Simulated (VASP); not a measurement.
Set up this calculation in VASP 6.6.1, as the native input.

| Item | Value |
| --- | --- |
| Task | electric field gradients |
| Functional | PBE |
| Potentials or basis | VASP PAW PBE potentials, release 64 (Sc_sv) |
| Cutoff | 400 eV |
| k mesh | 12 × 12 × 12 |
| Occupations | fermi-dirac, width 0.05 eV |
| Spin | no spin polarisation |
| Dipole correction | no |
| Further INCAR settings | ALGO = Normal; EDIFF = 1e-08; NBANDS = 12 |

The structure of Sc lies in POSCAR:

```
Sc
1.0
    2.9684644294     -0.0593692886     -0.0593692886
   -0.0593692886      2.9684644294     -0.0593692886
   -0.0593692886     -0.0593692886      2.9684644294
Sc
1
Direct
    0.0000000000      0.0000000000      0.0000000000
```

This cell differs from its parent crystal: equal xy, yz and zx shear strains of -4 %.

These files were run (other wordings do the same):

INCAR

```
  PREC = Accurate
  ENCUT = 400
  EDIFF = 1E-8
  ISMEAR = -1
  SIGMA = 0.05
  LREAL = F
  LASPH = T
  NELM = 120
  ALGO = Normal
  ISIF = 2
  LWAVE = F
  LCHARG = F
  GGA = PE
  LEFG = T
  NBANDS = 12
  GGA_COMPAT = F
```

KPOINTS

```
Automatic mesh
0
Gamma
  12 12 12
```

Potentials or basis: VASP PAW PBE potentials, release 64 (Sc_sv).

Launch:

```sh
$ cat potpaw_PBE.64/Sc_sv/POTCAR > POTCAR
$ mpirun -np 1 vasp_std > vasp.out
```

Results of the run:

```json
{"Pressure": "0.0 GPa", "Band gap on the k mesh": "zero (an odd number of electrons rules out a gap without spin polarisation)", "Largest electric field gradient by atom": "Sc -4.7 V/Å²"}
```

Caveat: the cell differs from its parent crystal (equal xy, yz and zx shear strains of -4 %); without QUAD_EFG the Cq values of the log hold for a quadrupole moment of 1 mb, not for the nuclei.

Wall time 26 s on 1 thread of Intel(R) Xeon(R) Platinum 8488C (Sapphire Rapids), on a shared host, peak memory 0.15 GiB.
